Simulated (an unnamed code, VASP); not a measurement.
**RbReB2: VASP beside the unnamed code**

INCAR

```
SYSTEM = RbReB2
PREC     = Accurate       ! precision mode
ENCUT    = 600            ! plane-wave cutoff, eV
EDIFF    = 1E-6           ! SCF threshold, eV
ISMEAR   = 0              ! smearing method
SIGMA    = 0.1            ! smearing width, eV
LREAL    = .FALSE.        ! projectors in reciprocal space
LASPH    = .TRUE.         ! aspherical terms in the spheres
NELM     = 100            ! most SCF steps
ALGO     = Normal         ! electronic algorithm
ISIF     = 3              ! what is computed and relaxed
LWAVE    = .FALSE.        ! write WAVECAR
LCHARG   = .FALSE.        ! write CHGCAR
GGA      = PE             ! functional
IBRION   = 2              ! ionic algorithm
NSW      = 90             ! ionic steps
EDIFFG   = -0.04          ! ionic threshold
```

KPOINTS

```
regular mesh
0
G
  4 4 4
  0 0 0
```

POSCAR

```
RbReB2
1.0
    4.0598134400      0.0000000000      0.0000000000
    0.0000000000      4.0598134400      0.0000000000
    0.0000000000      0.0000000000      4.9849461500
Rb Re B
1 1 2
Direct
    0.0000000000      0.0000000000      0.4662092800
    0.0000000000      0.0000000000      0.9926794100
    0.0000000000      0.5000000000      0.8496069600
    0.5000000000      0.0000000000      0.8496069600
```

Input for the unnamed code:

```yaml
crystal:
  lattice:
    - [4.05981344, 0.0, 0.0]
    - [0.0, 4.05981344, 0.0]
    - [0.0, 0.0, 4.98494615]
  atoms:
    - { symbol: Rb, position: [0.0, 0.0, 0.46620928] }
    - { symbol: Re, position: [0.0, 0.0, 0.99267941] }
    - { symbol: B, position: [0.0, 0.5, 0.84960696] }
    - { symbol: B, position: [0.5, 0.0, 0.84960696] }
basis:
  ecutwfc: 420
kpoints:
  mp_grid: { grid: [4, 4, 4] }
hamiltonian:
  xc: pbe
scf:
  occupations: { method: gaussian, width: 0.1 }
  lower_state_search: "off"
output:
  forces: true
  stress: true
  eigenvalues: true
relax:
  adjacent_minimum: "off"
  f_tol: 0.04
  max_steps: 70
  cell: { stress_tol: 0.4 }
```

Alike in both runs: task relaxation of cell and atoms; functional PBE; k mesh 4 × 4 × 4; occupations gaussian, width 0.1 eV; no spin polarisation.

|  | VASP | unnamed code |
| --- | --- | --- |
| version | VASP 6.6.1 | unnamed code |
| potentials or method | VASP PAW PBE potentials, release 64 (Rb_sv, Re, B), cutoff 600 eV | scalar-relativistic, plane waves, PAW |
| valence electrons in the cell | 22 | 30 |

```csv
,VASP,unnamed code,unnamed code less VASP
"gap on the k mesh at the Fermi level, each at its own relaxed structure (eV)",none,none,-
relaxed volume (Å³/atom),25.44,25.41,-0.038
relaxed cell length with the largest relative difference (Å),7.112,7.142,+0.0297
```

A gap of «none» marks a metal or a gap that the smearing closes. VASP's potentials hold 22 valence electrons a cell and the unnamed code's 30, so a difference there can come from the potentials and not from the codes.

The k mesh is coarse, so the values compare programs but aren't converged. Neither program's run includes spin-orbit coupling. Noted on VASP's run: the volume moved by over 15 %.

Time and hardware:

- unnamed code: 111 s of wall time on 1 thread of an Arm Neoverse N1, started by `dft run input.yaml --threads 1 --pin off --max-ram 2560MiB --backend cpu --events-out ev --progress --plain --runs-dir out`.

Each time is that of a single run on a shared host, so it is rough. The unnamed code's time covers its whole relaxation, of 18 steps. The unnamed code was a development build.
